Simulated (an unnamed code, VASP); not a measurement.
One calculation of As2Se, two programs

Contents of INCAR:

```
ALGO = Fast
EDIFF = 1E-7
ENCUT = 520
GGA = PS
ISIF = 2
ISMEAR = 0
LASPH = T
LCHARG = F
LREAL = F
LWAVE = F
NBANDS = 44
NELM = 100
PREC = Accurate
SIGMA = 0.15
```

Contents of KPOINTS:

```
k-points
0
Gamma
  10 10 5
```

POSCAR

```
As2Se
1.0
    0.0000000000      0.0000000000     -5.2312795328
   -3.4699915846     -3.4699915846     -2.6156397664
   -7.2935365599      7.2935365599      0.0000000000
As Se
8 4
Direct
    0.7500000000      0.2500000000      0.7731141510
    0.2500000000      0.2500000000      0.2973515965
    0.5000000000      0.7500000000      0.5352328737
    0.0000000000      0.7500000000      0.0594703193
    0.5000000000      0.2500000000      0.5352328737
    0.0000000000      0.2500000000      0.0594703193
    0.2500000000      0.7500000000      0.7731141510
    0.7500000000      0.7500000000      0.2973515965
    1.0000000000      0.0000000000      0.4162922351
    0.5000000000      0.0000000000      0.8920547896
    0.5000000000      0.5000000000      0.1784109579
    0.0000000000      0.5000000000      0.6541735124
```

Input for the unnamed code:

```yaml
crystal:
  lattice:
    - [0.0, 0.0, -5.2312795328]
    - [-3.4699915846, -3.4699915846, -2.6156397664]
    - [-7.2935365599, 7.2935365599, 0.0]
  atoms:
    - { symbol: As, position: [0.75, 0.25, 0.773114151] }
    - { symbol: As, position: [0.25, 0.25, 0.2973515965] }
    - { symbol: As, position: [0.5, 0.75, 0.5352328737] }
    - { symbol: As, position: [0.0, 0.75, 0.0594703193] }
    - { symbol: As, position: [0.5, 0.25, 0.5352328737] }
    - { symbol: As, position: [0.0, 0.25, 0.0594703193] }
    - { symbol: As, position: [0.25, 0.75, 0.773114151] }
    - { symbol: As, position: [0.75, 0.75, 0.2973515965] }
    - { symbol: Se, position: [1.0, 0.0, 0.4162922351] }
    - { symbol: Se, position: [0.5, 0.0, 0.8920547896] }
    - { symbol: Se, position: [0.5, 0.5, 0.1784109579] }
    - { symbol: Se, position: [0.0, 0.5, 0.6541735124] }
basis:
  ecutwfc: 420
kpoints:
  mp_grid: { grid: [10, 10, 5] }
hamiltonian:
  xc: pbesol
scf:
  occupations: { method: gaussian, width: 0.15 }
output:
  forces: true
  stress: true
  eigenvalues: true
```

Alike in both runs: task single point; functional PBEsol; k mesh 10 × 10 × 5; occupations gaussian, width 0.15 eV; no spin polarisation.

|  | VASP | unnamed code |
| --- | --- | --- |
| version | VASP 6.6.1 | unnamed code |
| potentials or method | VASP PAW PBE potentials, release 64 (As, Se) | scalar-relativistic, plane waves, PAW |
| plane-wave cutoff (eV) | 520 | 420 |
| valence electrons in the cell | 64 | 184 |

```tsv
	VASP	unnamed code	unnamed code less VASP
gap on the k mesh at the Fermi level (eV)	none	none	-
pressure (GPa)	-1.9	-2.1	-0.19
traceless stress, the component that is largest in VASP (GPa)	1.07	1.06	-0.004
rms of the force components (eV/Å)	0.240	0.238	-0.0018
```

VASP's potentials were made for PBE, not for PBEsol. Atom by atom the forces differ by 0.005 eV/Å (rms over components). A gap of «none» marks a metal or a gap that the smearing closes. The functional is the same, so the differences come from potentials, cutoffs and numerics. VASP's potentials hold 64 valence electrons a cell and the unnamed code's 184, so a difference there can come from the potentials and not from the codes.

Run times:

- unnamed code: 220 s of wall time on 2 threads of an Arm Neoverse V1, started by `dft run input.yaml --threads 2 --pin off --max-ram 5120MiB --backend cpu --events-out ev --progress --plain --runs-dir out`.

Each time is that of a single run on a host shared with other jobs, which can slow it. A run may also have computed things that aren't shown. The unnamed code was a development build.
